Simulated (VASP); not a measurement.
# Sn3H2 (P-3m1) in VASP: single point with PBE

Aim: the single point of Sn3H2 with PBE.

Program: VASP 6.6.1. These are calculated values, not measurements. Logs are shortened: lines on timing, memory, paths and dates and some standing lists are left out, and cuts for length are marked.

### 1 The cell of the first run

The structure is trigonal, space group P-3m1 (No. 164). The conventional cell has a = 3.605 Å, b = 3.605 Å, c = 8.532 Å, α = 90.00°, β = 90.00°, γ = 120.00°. Within 4.4 Å of Sn (site symmetry -3m) lie 12 Sn at 3.35 to 3.60 Å and 6 H at 3.99 Å. Sn (site symmetry 3m) has 4 H at 2.22 to 2.51 Å within 2.9 Å. Within 2.9 Å of H (site symmetry 3m) lie 4 Sn at 2.22 to 2.51 Å and 3 H at 2.70 Å.

### 2 Single point, PBE

File INCAR:

```
PREC = Accurate
ENCUT = 520
EDIFF = 1E-6
ISMEAR = 0
SIGMA = 0.1
LREAL = False
LASPH = True
NELM = 100
ALGO = Normal
ISIF = 2
LWAVE = False
LCHARG = False
GGA = PE
NBANDS = 30
```

File KPOINTS:

```
Automatic mesh
0
Gamma
  12 12 6
```

File POSCAR:

```
Sn3H2
1.0
    3.6046779442      0.0000000000      0.0000000000
   -1.8023389721      3.1217426721      0.0000000000
    0.0000000000      0.0000000000      8.5323915437
Sn H
3 2
Direct
    0.0000000000      0.0000000000      0.0000000000
    0.3333333333      0.6666666667      0.6927812607
    0.6666666667      0.3333333333      0.3072187393
    0.3333333333      0.6666666667      0.3989562380
    0.6666666667      0.3333333333      0.6010437620
```

Potentials or basis: VASP PAW PBE potentials, release 64 (Sn_d, H).

On the command line:

```bash
cat potpaw_PBE.64/Sn_d/POTCAR potpaw_PBE.64/H/POTCAR > POTCAR
mpirun -np 1 vasp_std > vasp.out
```

OUTCAR:

```text
PREC = Accurate
   ENCUT = 520
   EDIFF = 1E-6
   ISMEAR = 0
   LREAL = False
   LASPH = True
   NELM = 100
   ISIF = 2
   GGA = PE

 ion  position               nearest neighbor table
   1  0.000  0.000  0.000-   2 3.35   3 3.35   2 3.35   3 3.35   3 3.35   2 3.35
   2  0.333  0.667  0.693-   5 2.22   5 2.22   5 2.22   1 3.35   1 3.35   1 3.35
   3  0.667  0.333  0.307-   4 2.22   4 2.22   4 2.22   1 3.35   1 3.35   1 3.35
   4  0.333  0.667  0.399-   3 2.22   3 2.22   3 2.22
   5  0.667  0.333  0.601-   2 2.22   2 2.22   2 2.22

  LATTYP: Found a hexagonal cell.
 ALAT       =     3.6046779442
 C/A-ratio  =     2.3670329710

  Lattice vectors:

 A1 = (   3.6046779442,   0.0000000000,   0.0000000000)
 A2 = (  -1.8023389721,   3.1217426721,   0.0000000000)
 A3 = (   0.0000000000,   0.0000000000,   8.5323915437)

Analysis of symmetry for initial positions (statically):
=====================================================================
 Subroutine PRICEL returns:
 Original cell was already a primitive cell.

 Routine SETGRP: Setting up the symmetry group for a
 hexagonal supercell.

 Subroutine GETGRP returns: Found 12 space group operations
 (whereof 12 operations were pure point group operations)
 out of a pool of 24 trial point group operations.

The static configuration has the point symmetry D_3d.

Analysis of symmetry for dynamics (positions and initial velocities):
=====================================================================
 Subroutine PRICEL returns:
 Original cell was already a primitive cell.

 Routine SETGRP: Setting up the symmetry group for a
 hexagonal supercell.

 Subroutine GETGRP returns: Found 12 space group operations
 (whereof 12 operations were pure point group operations)
 out of a pool of 24 trial point group operations.

The dynamic configuration has the point symmetry D_3d.

 Subroutine INISYM returns: Found 12 space group operations
 (whereof 12 operations are pure point group operations),
 and found     1 'primitive' translations

----------------------------------------------------------------------------------------

                                     Primitive cell

  volume of cell :      96.0140

  direct lattice vectors                    reciprocal lattice vectors
     3.604677944  0.000000000  0.000000000     0.277417294  0.160166949  0.000000000
    -1.802338972  3.121742672  0.000000000     0.000000000  0.320333898  0.000000000
     0.000000000  0.000000000  8.532391544     0.000000000  0.000000000  0.117200435

  length of vectors
     3.604677944  3.604677944  8.532391544     0.320333898  0.320333898  0.117200435

  position of ions in fractional coordinates (direct lattice)
     0.000000000  0.000000000  0.000000000
     0.333333333  0.666666667  0.692781261
     0.666666667  0.333333333  0.307218739
     0.333333333  0.666666667  0.398956238
     0.666666667  0.333333333  0.601043762

  ion indices of the primitive-cell ions
   primitive index   ion index
                 1           1
                 2           2
                 3           3
                 4           4
                 5           5

----------------------------------------------------------------------------------------

 KPOINTS: Automatic mesh

Automatic generation of k-mesh.
 Grid dimensions read from file:
 generate k-points for:   12   12    6

 Generating k-lattice:

  Cartesian coordinates                     Fractional coordinates (reciprocal lattice)
     0.023118108  0.013347246  0.000000000     0.083333333  0.000000000  0.000000000
     0.000000000  0.026694492  0.000000000     0.000000000  0.083333333  0.000000000
     0.000000000  0.000000000  0.019533406     0.000000000  0.000000000  0.166666667

  Length of vectors
     0.026694492  0.026694492  0.019533406

  Shift w.r.t. Gamma in fractional coordinates (k-lattice)
     0.000000000  0.000000000  0.000000000

 Subroutine IBZKPT returns following result:
 ===========================================

 Found    100 irreducible k-points:

 Following reciprocal coordinates:
            Coordinates               Weight
  0.000000  0.000000  0.000000      1.000000
  0.083333  0.000000  0.000000      6.000000
  0.166667  0.000000  0.000000      6.000000
  0.250000  0.000000  0.000000      6.000000
  0.333333  0.000000  0.000000      6.000000
  0.416667  0.000000  0.000000      6.000000
[... 16 lines left out ...]
  0.166667  0.000000  0.166667      6.000000
  0.000000  0.166667  0.166667      6.000000
 [... further k-points ...]
   k-points           NKPTS =    100   k-points in BZ     NKDIM =    100   number of bands    NBANDS=     30
   number of dos      NEDOS =    301   number of ions     NIONS =      5
   total plane-waves  NPLWV =  50176
   dimension x,y,z NGX =    28 NGY =   28 NGZ =   64
   dimension x,y,z NGXF=    56 NGYF=   56 NGZF=  128
   ions per type =               3   2
   NGX,Y,Z   is equivalent  to a cutoff of  12.91, 12.91, 12.47 a.u.
   NGXF,Y,Z  is equivalent  to a cutoff of  25.83, 25.83, 24.94 a.u.
 SYSTEM =  unknown system
   PREC   = accura    normal or accurate (medium, high low for compatibility)
   ISTART =      0    job   : 0-new  1-cont  2-samecut
   ICHARG =      2    charge: 1-file 2-atom 10-const
   ISPIN  =      1    spin polarized calculation?
   LNONCOLLINEAR =      F non collinear calculations
   LSORBIT =      F    spin-orbit coupling
   LASPH  =      T    aspherical Exc in radial PAW
   ENCUT  =  520.0 eV  38.22 Ry    6.18 a.u.   6.70  6.70 15.86*2*pi/ulx,y,z
   NELM   =    100;   NELMIN=  2; NELMDL= -5     # of ELM steps
   EDIFF  = 0.1E-05   stopping-criterion for ELM
   LREAL  =      F    real-space projection
   EDIFFG = 0.1E-04   stopping-criterion for IOM
   NSW    =      0    number of steps for IOM
   IBRION =     -1    ionic relax: 0-MD 1-quasi-New 2-CG
   NFREE  =      0    steps in history (QN), initial steepest desc. (CG)
   ISIF   =      2    stress and relaxation
   ISYM   =      2    0-nonsym 1-usesym 2-fastsym
   POTIM  = 0.5000    time-step for ionic-motion
   TEBEG  =    0.0;   TEEND  =   0.0 temperature during run
   PSTRESS=    0.0 pullay stress
   NELECT =      44.0000    total number of electrons
   NUPDOWN=      -1.0000    fix difference up-down
   EMIN   =  10.00;   EMAX   =-10.00  energy-range for DOS
   EFERMI =   0.00;   METHOD = LEGACY
   ISMEAR =     0;   SIGMA  =   0.10  broadening in eV -4-tet -1-fermi 0-gaus
   EFERMI_NEDOS =   21; number of points for ismear=-14 and -15
   IALGO  =     38    algorithm
   IMIX   =      4    mixing-type and parameters
     AMIX     =   0.40;   BMIX     =  1.00
     AMIX_MAG =   1.60;   BMIX_MAG =  1.00
  volume/ion in A,a.u.               =      19.20       129.59
  Fermi-wavevector in a.u.,A,eV,Ry     =   1.262160  2.385136 21.674718  1.593047
  Thomas-Fermi vector in A             =   2.395582
   LORBIT       =      0    0 simple, 1 ext, 2 COOP (PROOUT), +10 PAW based schemes
   GGA     = PE    functional components
   LHFCALC =     F    Hartree Fock is set to
   AEXX    =    0.0000 exact exchange contribution
   IVDW    =     0    specifies the selected vdW correction
   LEPSILON=     F    determine dielectric tensor
   LRPA    =     F    only Hartree local field effects (RPA)
 non-spin polarized calculation
 Gauss-broadening in eV      SIGMA  =   0.10
  energy-cutoff  :      520.00
  volume of cell :       96.01
 maximum number of plane-waves:      2611
 NGX is ok and might be reduce to    28

 number of electron      44.0000001 magnetization

 Free energy of the ion-electron system (eV)
  ---------------------------------------------------
  ext. energy  EPLUGINS =         0.00000000
  ---------------------------------------------------
  free energy    TOTEN  =       -16.41234731 eV

  energy without entropy =      -16.40156680  energy(sigma->0) =      -16.40695706

 E-fermi :   6.8273     XC(G=0):  -9.9113

 val. band max:        6.8130106730   @ k =   0.3333   0.2500   0.3333
 cond. band min:       6.8316869266   @ k =  -0.2500  -0.4167   0.3333
 fundamental gap:      0.0186762536
 Fermi energy:         6.8272684876

 k-point     1 :       0.0000    0.0000    0.0000
  band No.  band energies     occupation
      1     -14.8698      2.00000
      2     -14.8698      2.00000
      3     -14.8623      2.00000
      4     -14.8623      2.00000
      5     -14.8612      2.00000
      6     -14.8588      2.00000
[... 22 lines left out ...]
     29      13.5585      0.00000
     30      14.7266      0.00000

 k-point     2 :       0.0833    0.0000    0.0000
  band No.  band energies     occupation
      1     -14.8710      2.00000
      2     -14.8651      2.00000
      3     -14.8647      2.00000
      4     -14.8579      2.00000
      5     -14.8572      2.00000
      6     -14.8556      2.00000
[... 22 lines left out ...]
     29      13.3814      0.00000
     30      14.9023      0.00000

 k-point     3 :       0.1667    0.0000    0.0000
  band No.  band energies     occupation
      1     -14.8760      2.00000
      2     -14.8715      2.00000
      3     -14.8530      2.00000
      4     -14.8493      2.00000
      5     -14.8466      2.00000
      6     -14.8431      2.00000
[... 22 lines left out ...]
     29      13.3899      0.00000
     30      13.8758      0.00000

 k-point     4 :       0.2500    0.0000    0.0000
  band No.  band energies     occupation
      1     -14.8870      2.00000
      2     -14.8778      2.00000
      3     -14.8449      2.00000
      4     -14.8411      2.00000
      5     -14.8405      2.00000
      6     -14.8324      2.00000
[... 616 lines left out ...]
     29      12.8363      0.00000
     30      14.9587      0.00000

 k-point    23 :       0.1667    0.0000    0.1667
  band No.  band energies     occupation
      1     -14.8756      2.00000
      2     -14.8721      2.00000
      3     -14.8539      2.00000
      4     -14.8522      2.00000
      5     -14.8451      2.00000
      6     -14.8433      2.00000
[... 22 lines left out ...]
     29      13.0221      0.00000
     30      13.7567      0.00000

 k-point    24 :       0.0000    0.1667    0.1667
  band No.  band energies     occupation
      1     -14.8774      2.00000
      2     -14.8704      2.00000
      3     -14.8505      2.00000
      4     -14.8493      2.00000
      5     -14.8455      2.00000
      6     -14.8433      2.00000
[... 22 lines left out ...]
     29      12.8913      0.00000
     30      14.1091      0.00000

 [... further k-points ...]

------------------------ aborting loop because EDIFF is reached ----------------------------------------

  FORCE on cell =-STRESS in cart. coord.  units (eV):
  Direction    XX          YY          ZZ          XY          YZ          ZX
  --------------------------------------------------------------------------------------
  -------------------------------------------------------------------------------------
  Total       -0.0574243     -0.0574243     -0.0319339      0.0000000      0.0000000      0.0000000
  in kB       -0.9582353     -0.9582353     -0.5328790      0.0000000      0.0000000      0.0000000
  external PRESSURE =      -0.8164499 kB  Pullay stress =       0.0000000 kB

 VOLUME and BASIS-vectors are now :
 -----------------------------------------------------------------------------
  energy-cutoff  :      520.00
  volume of cell :       96.01
      direct lattice vectors                 reciprocal lattice vectors
     3.604677944  0.000000000  0.000000000     0.277417294  0.160166949  0.000000000
    -1.802338972  3.121742672  0.000000000     0.000000000  0.320333898  0.000000000
     0.000000000  0.000000000  8.532391544     0.000000000  0.000000000  0.117200435

 POSITION                                       TOTAL-FORCE (eV/Angst)
 -----------------------------------------------------------------------------------
      0.00000      0.00000      0.00000        -0.000000      0.000000      0.000000
     -0.00000      2.08116      5.91108        -0.000000      0.000000      0.001221
      1.80234      1.04058      2.62131         0.000000     -0.000000     -0.001221
     -0.00000      2.08116      3.40405        -0.000000      0.000000     -0.001163
      1.80234      1.04058      5.12834        -0.000000     -0.000000      0.001163
 -----------------------------------------------------------------------------------
    total drift:                                0.000000     -0.000000      0.000000

  FREE ENERGIE OF THE ION-ELECTRON SYSTEM (eV)
  ---------------------------------------------------
  free  energy   TOTEN  =       -16.4123473139 eV

  energy  without entropy=      -16.4015667990  energy(sigma->0) =      -16.40695706
```

It took 7.3 min on 1 thread of Intel Xeon Platinum 8259CL at 2.50GHz (Skylake/Cascade Lake), shared host; peak memory 0.36 GiB.

What came out:

* Free energy: -16.4123 eV
* Pressure: -0.1 GPa
* Band gap on the k mesh: zero (bands 22 and 23 overlap by 6.40 eV)

Caveat: spin-orbit coupling is left out, which moves the levels of the heavy elements.
